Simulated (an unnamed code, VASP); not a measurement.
**One calculation of Zn, two programs**

The input INCAR:

```
SYSTEM = Zn
ALGO = Fast
EDIFF = 1E-6
ENCUT = 520
GGA = PE
ISIF = 2
ISMEAR = 0
LASPH = .TRUE.
LCHARG = .FALSE.
LREAL = .FALSE.
LWAVE = .FALSE.
NBANDS = 19
NELM = 60
PREC = Accurate
SIGMA = 0.15
```

The input KPOINTS:

```
k-points
0
G
  24 24 10
  0 0 0
```

The input POSCAR:

```
Zn
1.0
    2.6647980532      0.0000000000      0.0000000000
   -1.3323990266      2.3077828100      0.0000000000
    0.0000000000      0.0000000000      4.8724995000
Zn
2
Direct
    0.3333333333      0.6666666667      0.2500000000
    0.6666666667      0.3333333333      0.7500000000
```

Input for the unnamed code:

```yaml
crystal:
  lattice:
    - [2.6647980532, 0.0, 0.0]
    - [-1.3323990266, 2.30778281, 0.0]
    - [0.0, 0.0, 4.8724995]
  atoms:
    - { symbol: Zn, position: [0.3333333333, 0.6666666667, 0.25] }
    - { symbol: Zn, position: [0.6666666667, 0.3333333333, 0.75] }
basis:
  ecutwfc: 420
kpoints:
  mp_grid: { grid: [24, 24, 10] }
hamiltonian:
  xc: pbe
scf:
  occupations: { method: gaussian, width: 0.15 }
output:
  forces: true
  stress: true
  eigenvalues: true
```

Change from the starting cell: strain +0.000 along x and y, -0.015 along z, atoms carried along.

Alike in both runs: task single point; functional PBE; k mesh 24 × 24 × 10; occupations gaussian, width 0.15 eV; no spin polarisation.

```csv
,VASP,unnamed code
version,VASP 6.6.1,unnamed code
potentials or method,"VASP PAW PBE potentials, release 64 (Zn)","scalar-relativistic, plane waves, PAW"
plane-wave cutoff (eV),520,420
valence electrons in the cell,24,24
```

|  | VASP | unnamed code | unnamed code less VASP |
| --- | --- | --- | --- |
| gap on the k mesh at the Fermi level (eV) | none | none | - |
| pressure (GPa) | 0.8 | 0.5 | -0.26 |
| traceless stress, the component that is largest in VASP (GPa) | 1.22 | 1.37 | +0.155 |

A gap of «none» marks a metal or a gap that the smearing closes.

Run times:

|  | unnamed code | VASP |
| --- | --- | --- |
| wall time | 8.6 s | not given |
| run on | 1 thread | 1 core |
| processor | Arm Neoverse V1 | Intel Xeon Platinum 8375C (Ice Lake) |
| launch command | `dft run input.yaml --threads 1 --pin off --max-ram 2560MiB --backend cpu --events-out ev --progress --plain --runs-dir out` | `mpirun -np 1 vasp_std > vasp.out` |

Each time is that of a single run on a host shared with other jobs, which can slow it. A time includes anything else that the run computed. The unnamed code was a development build. These times show the scale of the cost.
